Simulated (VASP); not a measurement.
Input of a VASP 6.6.1 run:

File INCAR:

```
ALGO = Normal ; DIPOL = 0.5 0.5 0.365
EDIFF = 1E-6 ; ENCUT = 400
GGA = PE ; GGA_COMPAT = False
IDIPOL = 3 ; ISIF = 2
ISMEAR = 1 ; LASPH = True
LCHARG = True ; LDIPOL = True
LELF = True ; LREAL = False
LVACPOTAV = True ; LVHAR = True
LWAVE = False ; NBANDS = 32
NELM = 120 ; NELMDL = -8
PREC = Accurate ; SIGMA = 0.1
```

File KPOINTS:

```
k-points
0
Gamma
  15 15 1
```

The input POSCAR:

```
Ti
1.0
    2.9361876873      0.0000000000      0.0000000000
   -1.4680938437      2.5428131275      0.0000000000
    0.0000000000      0.0000000000     25.7413564332
Ti
4
Direct
    0.3333333333      0.6666666667      0.2330879500
    0.6666666667      0.3333333333      0.3169435156
    0.3333333333      0.6666666667      0.4112240974
    0.6666666667      0.3333333333      0.4988606492
```

Potentials or basis: VASP PAW PBE potentials, release 64 (Ti_sv).

Command:

```bash
$ cat potpaw_PBE.64/Ti_sv/POTCAR > POTCAR
$ mpirun -np 1 vasp_std > vasp.out
```

What does it give for the largest force?

0.446 eV/Å.

What does it give for the band gap on the k mesh?

Zero (bands 24 and 25 overlap by 1.12 eV).

Forces on the atoms (eV/Å):
```
Ti   0.000  0.000  0.007
Ti   0.000  0.000  0.001
Ti   0.000  0.000  0.438
Ti   0.000  0.000 -0.446
```

The PBE single point behind this (4 atoms in its input) needed 4.7 min (wall time) on one MPI rank of Intel Xeon 8481C. The host was shared with other jobs.
